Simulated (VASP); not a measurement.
A run of VASP 6.6.1 is set up as follows.

File INCAR:

```
  PREC = Accurate
  ENCUT = 500
  EDIFF = 1E-6
  ISMEAR = 0
  SIGMA = 0.1
  LREAL = False
  LASPH = True
  NELM = 120
  ALGO = Normal
  ISIF = 2
  LWAVE = False
  LCHARG = False
  GGA = PE
  NBANDS = 20
  GGA_COMPAT = False
```

KPOINTS

```
regular mesh
0
Gamma
  6 6 6
```

The input POSCAR:

```
B3Ru
1.0
    0.0000000000      2.5688362600      2.5688362600
    2.5688362600      0.0000000000      2.5688362600
    2.5688362600      2.5688362600      0.0000000000
B Ru
3 1
Direct
    0.2500000000      0.2500000000      0.2500000000
    0.7500000000      0.7500000000      0.7500000000
    0.5000000000      0.5000000000      0.5000000000
    0.0000000000      0.0000000000      0.0000000000
```

Potentials or basis: VASP PAW PBE potentials, release 64 (B, Ru_pv).

Run with:

```sh
$ cat potpaw_PBE.64/B/POTCAR potpaw_PBE.64/Ru_pv/POTCAR > POTCAR
$ mpirun -np 1 vasp_std > vasp.out
```

Problem. Estimate the band gap on the k mesh.

Solution. Zero (an odd number of electrons rules out a gap without spin polarisation).

Problem. Predict the pressure.

Solution. -4.4 GPa.

Caveat: the cell stands under tension; an odd number of electrons without spin polarisation forces a metal; a magnetic or distorted state may lie lower.

Timing: the PBE single point behind this (4 atoms in its input) took 9.1 s on one MPI rank of Intel Xeon 8259CL. The host was shared with other jobs.
